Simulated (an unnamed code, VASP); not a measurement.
**Sr: VASP beside the unnamed code**

INCAR

```
SYSTEM = Sr
ALGO = Fast ; EDIFF = 1E-6
ENCUT = 520 ; GGA = PE
ISIF = 2 ; ISMEAR = 0
LASPH = .TRUE. ; LCHARG = .FALSE.
LREAL = .FALSE. ; LWAVE = .FALSE.
NBANDS = 11 ; NELM = 100
PREC = Accurate ; SIGMA = 0.1
```

Contents of KPOINTS:

```
k-points
0
G
  12 12 8
  0 0 0
```

File POSCAR:

```
Sr
1.0
    1.8485602523     -3.5201672930      0.0000000000
    1.8485602523      3.5201672930      0.0000000000
    0.0000000000      0.0000000000      5.4435365860
Sr
1
Direct
    0.0000000000      0.0000000000      0.0000000000
```

Input for the unnamed code:

```yaml
crystal:
  lattice:
    - [1.8485602523, -3.520167293, 0.0]
    - [1.8485602523, 3.520167293, 0.0]
    - [0.0, 0.0, 5.443536586]
  atoms:
    - { symbol: Sr, position: [0.0, 0.0, 0.0] }
basis:
  ecutwfc: 420
kpoints:
  mp_grid: { grid: [12, 12, 8] }
hamiltonian:
  xc: pbe
scf:
  occupations: { method: gaussian, width: 0.1 }
output:
  forces: true
  stress: true
  eigenvalues: true
  populations: true
```

Alike in both runs: task single point; functional PBE; k mesh 12 × 12 × 8; occupations gaussian, width 0.1 eV; no spin polarisation.

|  | VASP | unnamed code |
| --- | --- | --- |
| version | VASP 6.6.1 | unnamed code |
| potentials or method | VASP PAW PBE potentials, release 64 (Sr_sv) | scalar-relativistic, plane waves, PAW |
| plane-wave cutoff (eV) | 520 | 420 |
| valence electrons in the cell | 10 | 10 |

|  | VASP | unnamed code | unnamed code less VASP |
| --- | --- | --- | --- |
| gap on the k mesh at the Fermi level (eV) | none | none | - |
| pressure (GPa) | 1.2 | 1.2 | 0.00 |
| traceless stress, the component that is largest in VASP (GPa) | -3.30 | -3.29 | +0.014 |

A gap of «none» marks a metal or a gap that the smearing closes.

How long it took:

|  | VASP | unnamed code |
| --- | --- | --- |
| wall time | not given | 5.1 s |
| run on | 1 core | 1 thread |
| processor | Intel Xeon 6975P-C (Granite Rapids) | not recorded |
| launch command | `mpirun -np 1 vasp_std > vasp.out` | `dft run input.yaml --threads 1 --pin off --max-ram 1331MiB --backend cpu --events-out ev --progress --plain --runs-dir out` |

Each run was timed once on a host shared with other jobs, which can slow it. A time includes anything else that the run computed. The unnamed code was a development build.
